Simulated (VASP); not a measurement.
Input of a VASP 6.6.1 run:

INCAR

```
SYSTEM = CdS
PREC = Accurate
ENCUT = 500
EDIFF = 1E-6
ISMEAR = 0
SIGMA = 0.01
LREAL = .FALSE.
LASPH = .TRUE.
NELM = 120
ALGO = Normal
ISIF = 2
LWAVE = .FALSE.
LCHARG = .FALSE.
GGA = PE
NBANDS = 16
GGA_COMPAT = .FALSE.
```

Contents of KPOINTS:

```
regular mesh
0
G
  8 8 8
  0 0 0
```

File POSCAR:

```
CdS
1.0
    0.0000000000      2.9392148430      2.9392148430
    2.9392148430      0.0000000000      2.9392148430
    2.9392148430      2.9392148430      0.0000000000
Cd S
1 1
Direct
    0.0000000000      0.0000000000      0.0000000000
    0.2500000000      0.2500000000      0.2500000000
```

Potentials or basis: VASP PAW PBE potentials, release 64 (Cd, S).

Command:

```console
$ cat potpaw_PBE.64/Cd/POTCAR potpaw_PBE.64/S/POTCAR > POTCAR
$ mpirun -np 1 vasp_std > vasp.out
```

(1) Estimate the pressure.

(2) Estimate the band gap on the k mesh.

## Answers

(1) 1.7 GPa.

(2) 1.10 eV.

Caveat: the structure was generated, so it needn't be the stable form of CdS.

Time and hardware: the PBE single point behind this (2 atoms in its input) took 18 s on one MPI rank of Intel Xeon 8481C. The host was shared with other jobs, which can slow a run.
